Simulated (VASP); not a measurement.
# Ti (P6_3/mmc) in VASP: further runs

The runs below take Ti through relaxation of volume and atoms at fixed shape, single point, with PBEsol.

Program: VASP 6.6.1. These are calculated values, not measurements. Logs are shortened: lines on timing, memory, paths and dates and some standing lists are left out, and cuts for length are marked.

**1. The cell of the first run**

Symmetry: P6_3/mmc, No. 194, hexagonal system. The conventional cell has a = 2.950 Å, b = 2.950 Å, c = 4.680 Å, α = 90.00°, β = 90.00°, γ = 120.00°. Ti (site symmetry -6m2) has 12 Ti at 2.89 to 2.95 Å within 3.8 Å.

**2. Relaxation of volume and atoms at fixed shape, PBEsol**

INCAR reads:

```
PREC = Accurate ; ENCUT = 500
EDIFF = 1E-7 ; ISMEAR = -1
SIGMA = 0.1 ; LREAL = False
LASPH = True ; NELM = 120
ALGO = Normal ; ISIF = 8
LWAVE = False ; LCHARG = False
GGA = PS ; IBRION = 2
NSW = 80 ; EDIFFG = -0.02
GGA_COMPAT = False ; NELMIN = 4
```

KPOINTS reads:

```
regular mesh
0
Gamma
  9 9 5
```

POSCAR reads:

```
Ti
1.0
    2.9500000000      0.0000000000      0.0000000000
   -1.4750000000      2.5547700000      0.0000000000
    0.0000000000      0.0000000000      4.6800000000
Ti
2
Direct
    0.3333333333      0.6666666667      0.2500000000
    0.6666666667      0.3333333333      0.7500000000
```

Potentials or basis: VASP PAW PBE potentials, release 64 (Ti_sv).

On the command line:

```
$ cat potpaw_PBE.64/Ti_sv/POTCAR > POTCAR
$ mpirun -np 1 vasp_std > vasp.out
```

OUTCAR:

```text
PREC = Accurate
   ENCUT = 500
   EDIFF = 1E-7
   ISMEAR = -1
   LREAL = False
   LASPH = True
   NELM = 120
   ISIF = 8
   GGA = PS
   IBRION = 2
   NSW = 80
   EDIFFG = -0.02
   NELMIN = 4

 ion  position               nearest neighbor table
   1  0.333  0.667  0.250-   2 2.89   2 2.89   2 2.89   2 2.89   2 2.89   2 2.89
   2  0.667  0.333  0.750-   1 2.89   1 2.89   1 2.89   1 2.89   1 2.89   1 2.89

  LATTYP: Found a hexagonal cell.
 ALAT       =     2.9500000000
 C/A-ratio  =     1.5864406780

  Lattice vectors:

 A1 = (   2.9500000000,   0.0000000000,   0.0000000000)
 A2 = (  -1.4750000000,   2.5547700000,   0.0000000000)
 A3 = (   0.0000000000,   0.0000000000,   4.6800000000)

Analysis of symmetry for initial positions (statically):
=====================================================================
 Subroutine PRICEL returns:
 Original cell was already a primitive cell.

 Routine SETGRP: Setting up the symmetry group for a
 hexagonal supercell.

 Subroutine GETGRP returns: Found 24 space group operations
 (whereof 12 operations were pure point group operations)
 out of a pool of 24 trial point group operations.

The static configuration has the point symmetry D_3d.
 The point group associated with its full space group is D_6h.

Analysis of symmetry for dynamics (positions and initial velocities):
=====================================================================
 Subroutine PRICEL returns:
 Original cell was already a primitive cell.

 Routine SETGRP: Setting up the symmetry group for a
 hexagonal supercell.

 Subroutine GETGRP returns: Found 24 space group operations
 (whereof 12 operations were pure point group operations)
 out of a pool of 24 trial point group operations.

The dynamic configuration has the point symmetry D_3d.
 The point group associated with its full space group is D_6h.

 Subroutine INISYM returns: Found 24 space group operations
 (whereof 12 operations are pure point group operations),
 and found     1 'primitive' translations

----------------------------------------------------------------------------------------

                                     Primitive cell

  volume of cell :      35.2712

  direct lattice vectors                    reciprocal lattice vectors
     2.950000000  0.000000000  0.000000000     0.338983051  0.195712334  0.000000000
    -1.475000000  2.554770000  0.000000000     0.000000000  0.391424668  0.000000000
     0.000000000  0.000000000  4.680000000     0.000000000  0.000000000  0.213675214

  length of vectors
     2.950000000  2.949995721  4.680000000     0.391424101  0.391424668  0.213675214

  position of ions in fractional coordinates (direct lattice)
     0.333333333  0.666666667  0.250000000
     0.666666667  0.333333333  0.750000000

  ion indices of the primitive-cell ions
   primitive index   ion index
                 1           1
                 2           2

----------------------------------------------------------------------------------------

 KPOINTS: regular mesh

Automatic generation of k-mesh.
 Grid dimensions read from file:
 generate k-points for:    9    9    5

 Generating k-lattice:

  Cartesian coordinates                     Fractional coordinates (reciprocal lattice)
     0.037664783  0.021745815  0.000000000     0.111111111 -0.000000000  0.000000000
     0.000000000  0.043491630  0.000000000     0.000000000  0.111111111  0.000000000
     0.000000000  0.000000000  0.042735043     0.000000000  0.000000000  0.200000000

  Length of vectors
     0.043491567  0.043491630  0.042735043

  Shift w.r.t. Gamma in fractional coordinates (k-lattice)
     0.000000000  0.000000000  0.000000000

 Subroutine IBZKPT returns following result:
 ===========================================

 Found     36 irreducible k-points:

 Following reciprocal coordinates:
            Coordinates               Weight
  0.000000  0.000000  0.000000      1.000000
  0.111111  0.000000  0.000000      6.000000
  0.222222  0.000000  0.000000      6.000000
  0.333333  0.000000  0.000000      6.000000
  0.444444  0.000000  0.000000      6.000000
  0.111111  0.111111  0.000000      6.000000
[... 16 lines left out ...]
  0.333333  0.222222  0.200000     24.000000
  0.333333  0.333333  0.200000      4.000000
 [... further k-points ...]
   k-points           NKPTS =     36   k-points in BZ     NKDIM =     36   number of bands    NBANDS=     16
   number of dos      NEDOS =    301   number of ions     NIONS =      2
   total plane-waves  NPLWV =  20736
   dimension x,y,z NGX =    24 NGY =   24 NGZ =   36
   dimension x,y,z NGXF=    48 NGYF=   48 NGZF=   72
   ions per type =               2
   NGX,Y,Z   is equivalent  to a cutoff of  13.53, 13.53, 12.79 a.u.
   NGXF,Y,Z  is equivalent  to a cutoff of  27.05, 27.05, 25.58 a.u.
 SYSTEM =  unknown system
   PREC   = accura    normal or accurate (medium, high low for compatibility)
   ISTART =      0    job   : 0-new  1-cont  2-samecut
   ICHARG =      2    charge: 1-file 2-atom 10-const
   ISPIN  =      1    spin polarized calculation?
   LNONCOLLINEAR =      F non collinear calculations
   LSORBIT =      F    spin-orbit coupling
   LASPH  =      T    aspherical Exc in radial PAW
   ENCUT  =  500.0 eV  36.75 Ry    6.06 a.u.   5.38  5.38  8.53*2*pi/ulx,y,z
   NELM   =    120;   NELMIN=  4; NELMDL= -5     # of ELM steps
   EDIFF  = 0.1E-06   stopping-criterion for ELM
   LREAL  =      F    real-space projection
   EDIFFG = -.2E-01   stopping-criterion for IOM
   NSW    =     80    number of steps for IOM
   IBRION =      2    ionic relax: 0-MD 1-quasi-New 2-CG
   NFREE  =      1    steps in history (QN), initial steepest desc. (CG)
   ISIF   =      8    stress and relaxation
   ISYM   =      2    0-nonsym 1-usesym 2-fastsym
   POTIM  = 0.5000    time-step for ionic-motion
   TEBEG  =    0.0;   TEEND  =   0.0 temperature during run
   PSTRESS=    0.0 pullay stress
   NELECT =      24.0000    total number of electrons
   NUPDOWN=      -1.0000    fix difference up-down
   EMIN   =  10.00;   EMAX   =-10.00  energy-range for DOS
   EFERMI =   0.00;   METHOD = LEGACY
   ISMEAR =    -1;   SIGMA  =   0.10  broadening in eV -4-tet -1-fermi 0-gaus
   EFERMI_NEDOS =   21; number of points for ismear=-14 and -15
   IALGO  =     38    algorithm
   IMIX   =      4    mixing-type and parameters
     AMIX     =   0.40;   BMIX     =  1.00
     AMIX_MAG =   1.60;   BMIX_MAG =  1.00
  volume/ion in A,a.u.               =      17.64       119.01
  Fermi-wavevector in a.u.,A,eV,Ry     =   1.439921  2.721056 28.209948  2.073373
  Thomas-Fermi vector in A             =   2.558723
   LORBIT       =      0    0 simple, 1 ext, 2 COOP (PROOUT), +10 PAW based schemes
   GGA     = PS    functional components
   LHFCALC =     F    Hartree Fock is set to
   AEXX    =    0.0000 exact exchange contribution
   IVDW    =     0    specifies the selected vdW correction
   LEPSILON=     F    determine dielectric tensor
   LRPA    =     F    only Hartree local field effects (RPA)
 conjugate gradient relaxation of ions
 non-spin polarized calculation
  energy-cutoff  :      500.00
  volume of cell :       35.27
 maximum number of plane-waves:       929
 NGX is ok and might be reduce to    24

--------------------------------------- Ionic step        1  -------------------------------------------

 number of electron      24.0000002 magnetization

 Free energy of the ion-electron system (eV)
  ---------------------------------------------------
  ext. energy  EPLUGINS =         0.00000000
  ---------------------------------------------------
  free energy    TOTEN  =       -16.67893168 eV

  energy without entropy =      -16.60131411  energy(sigma->0) =      -16.64012290

------------------------ aborting loop because EDIFF is reached ----------------------------------------

  FORCE on cell =-STRESS in cart. coord.  units (eV):
  Direction    XX          YY          ZZ          XY          YZ          ZX
  --------------------------------------------------------------------------------------
  -------------------------------------------------------------------------------------
  Total       -1.2679856     -1.2679807     -1.3545202      0.0000000      0.0000000      0.0000000
  in kB      -57.5977136    -57.5974908    -61.5285103      0.0000000      0.0000000      0.0000000
  external PRESSURE =     -58.9079049 kB  Pullay stress =       0.0000000 kB

 VOLUME and BASIS-vectors are now :
 -----------------------------------------------------------------------------
  energy-cutoff  :      500.00
  volume of cell :       35.27
      direct lattice vectors                 reciprocal lattice vectors
     2.950000000  0.000000000  0.000000000     0.338983051  0.195712334  0.000000000
    -1.475000000  2.554770000  0.000000000     0.000000000  0.391424668  0.000000000
     0.000000000  0.000000000  4.680000000     0.000000000  0.000000000  0.213675214
[... 37 lines left out ...]
 POSITION                                       TOTAL-FORCE (eV/Angst)
 -----------------------------------------------------------------------------------
     -0.00000      1.64990      1.13340         0.000000      0.000000      0.000000
      1.42886      0.82495      3.40020        -0.000000     -0.000000      0.000000
 -----------------------------------------------------------------------------------
    total drift:                               -0.000000      0.000000     -0.000000

  FREE ENERGIE OF THE ION-ELECTRON SYSTEM (eV)
  ---------------------------------------------------
  free  energy   TOTEN  =       -16.6945383659 eV

  energy  without entropy=      -16.6271927171  energy(sigma->0) =      -16.66086554

--------------------------------------- Ionic step        3  -------------------------------------------

 number of electron      23.9999999 magnetization

 Free energy of the ion-electron system (eV)
  ---------------------------------------------------
  ext. energy  EPLUGINS =         0.00000000
  ---------------------------------------------------
  free energy    TOTEN  =       -16.71505369 eV

  energy without entropy =      -16.64361243  energy(sigma->0) =      -16.67933306

 E-fermi :   8.6055     XC(G=0): -11.8244

 val. band max:        8.5131462576   @ k =   0.1111   0.1111   0.4000
 cond. band min:       8.6220951740   @ k =   0.0000   0.0000   0.4000
 fundamental gap:      0.1089489164
 Fermi energy:         8.6054857623

 k-point     1 :       0.0000    0.0000    0.0000
  band No.  band energies     occupation
      1     -47.9237      2.00000
      2     -47.7609      2.00000
      3     -24.6600      2.00000
      4     -23.9292      2.00000
      5     -23.9292      2.00000
      6     -23.8460      2.00000
[... 8 lines left out ...]
     15       9.9569      0.00000
     16       9.9570      0.00000
[... 419 lines left out ...]
 k-point    24 :       0.3333    0.3333    0.2000
  band No.  band energies     occupation
      1     -47.7453      2.00000
      2     -47.7453      2.00000
      3     -24.3545      2.00000
      4     -24.3545      2.00000
      5     -24.3501      2.00000
      6     -24.1369      2.00000
[... 8 lines left out ...]
     15      10.1563      0.00000
     16      11.5384      0.00000

 [... further k-points ...]

------------------------ aborting loop because EDIFF is reached ----------------------------------------

  FORCE on cell =-STRESS in cart. coord.  units (eV):
  Direction    XX          YY          ZZ          XY          YZ          ZX
  --------------------------------------------------------------------------------------
  -------------------------------------------------------------------------------------
  Total        0.0090480      0.0090480     -0.0365320      0.0000000      0.0000000      0.0000000
  in kB        0.4341057      0.4341040     -1.7527339      0.0000000      0.0000000      0.0000000
  external PRESSURE =      -0.2948414 kB  Pullay stress =       0.0000000 kB

 VOLUME and BASIS-vectors are now :
 -----------------------------------------------------------------------------
  energy-cutoff  :      500.00
  volume of cell :       33.39
      direct lattice vectors                 reciprocal lattice vectors
     2.896709473  0.000000000  0.000000000     0.345219294  0.199312838  0.000000000
    -1.448354736  2.508619139  0.000000000     0.000000000  0.398625676  0.000000000
     0.000000000  0.000000000  4.595457740     0.000000000  0.000000000  0.217606179

 POSITION                                       TOTAL-FORCE (eV/Angst)
 -----------------------------------------------------------------------------------
     -0.00000      1.67241      1.14886         0.000000      0.000000      0.000000
      1.44835      0.83621      3.44659        -0.000000      0.000000      0.000000
 -----------------------------------------------------------------------------------
    total drift:                               -0.000000      0.000000     -0.000000

  FREE ENERGIE OF THE ION-ELECTRON SYSTEM (eV)
  ---------------------------------------------------
  free  energy   TOTEN  =       -16.7150536933 eV

  energy  without entropy=      -16.6436124252  energy(sigma->0) =      -16.67933306

 reached required accuracy - stopping structural energy minimisation
```

Run time: 57 s. Hardware: 1 thread of Intel Xeon 8481C, shared host; peak memory 0.16 GiB.

Results:

* Free energy: -16.7151 eV
* Relaxed volume: 16.70 Å³/atom
* Relaxed cell: a = 2.897 Å, b = 2.897 Å, c = 4.595 Å, α = 90.00°, β = 90.00°, γ = 120.00°
* Space group after relaxing (to 0.1 Å): P6_3/mmc (No. 194)
* Energy gained by relaxing: 18.1 meV/atom
* Ionic steps: 3
* Pressure after relaxing: 0.0 GPa
* Band gap on the k mesh: zero (bands 12 and 13 overlap by 1.09 eV)

Step by step:
```tsv
step	energy change (eV)	largest force (eV/Å)	pressure (GPa)	volume (Å³)
1	0.0000	0.0000	-5.89	35.27
2	-0.0156	0.0000	5.11	32.06
3	-0.0361	0.0000	-0.03	33.39
```

Final structure:
```
CELL_PARAMETERS angstrom
2.89671 0.00000 0.00000
-1.44835 2.50862 0.00000
0.00000 0.00000 4.59546
ATOMIC_POSITIONS crystal
Ti 0.33333 0.66667 0.25000
Ti 0.66667 0.33333 0.75000
```

Caveat: the PAW data sets were made with another functional, which shifts forces and pressure a little.

**3. Single point, PBEsol**

This run uses another cell than the first one, of 16.73 Å³/atom.

INCAR reads:

```
ALGO     = Normal         # electronic algorithm
EDIFF    = 1E-6           # SCF threshold, eV
ENCUT    = 500            # plane-wave cutoff, eV
GGA      = PS             # functional
GGA_COMPAT= F            
ISIF     = 2              # what is computed and relaxed
ISMEAR   = -1             # smearing method
LASPH    = T              # aspherical terms in the spheres
LCHARG   = F              # write CHGCAR
LREAL    = F              # projectors in reciprocal space
LWAVE    = F              # write WAVECAR
NBANDS   = 19             # bands
NELM     = 120            # most SCF steps
PREC     = Accurate       # precision mode
SIGMA    = 0.1            # smearing width, eV
```

KPOINTS reads:

```
k-points
0
Gamma
  9 9 5
```

POSCAR reads:

```
Ti
1.0
    2.8986450527      0.0000000000      0.0000000000
   -1.4493225264      2.5103002522      0.0000000000
    0.0000000000      0.0000000000      4.5985328696
Ti
2
Direct
    0.3333333333      0.6666666667      0.2500000000
    0.6666666667      0.3333333333      0.7500000000
```

Potentials or basis: VASP PAW PBE potentials, release 64 (Ti_sv).

On the command line:

```
$ cat potpaw_PBE.64/Ti_sv/POTCAR > POTCAR
$ mpirun -np 1 vasp_std > vasp.out
```

Run time: 17 s. Hardware: 1 thread of Intel Xeon 8481C, shared host; peak memory 0.16 GiB.

It converged, with:

* Free energy: -16.7140 eV
* Pressure: -0.3 GPa
* Band gap on the k mesh: zero (bands 12 and 13 overlap by 1.08 eV)

Stress tensor (GPa, compression positive):
```
-0.20  0.00  0.00
 0.00 -0.20  0.00
 0.00  0.00 -0.43
```

Levels at points of the mesh, in eV from the Fermi level:
```csv
k point,band 9,band 10,band 11,band 12,band 13,band 14,band 15,band 16
"(0.00, 0.00, 0.00)",-6.27,-2.76,0.82,0.82,0.90,0.94,1.35,1.35
```

Caveat: the PAW data sets were made with another functional, which shifts forces and pressure a little.

The gap in the log of VASP goes by the Fermi energy; the results here count the filled bands.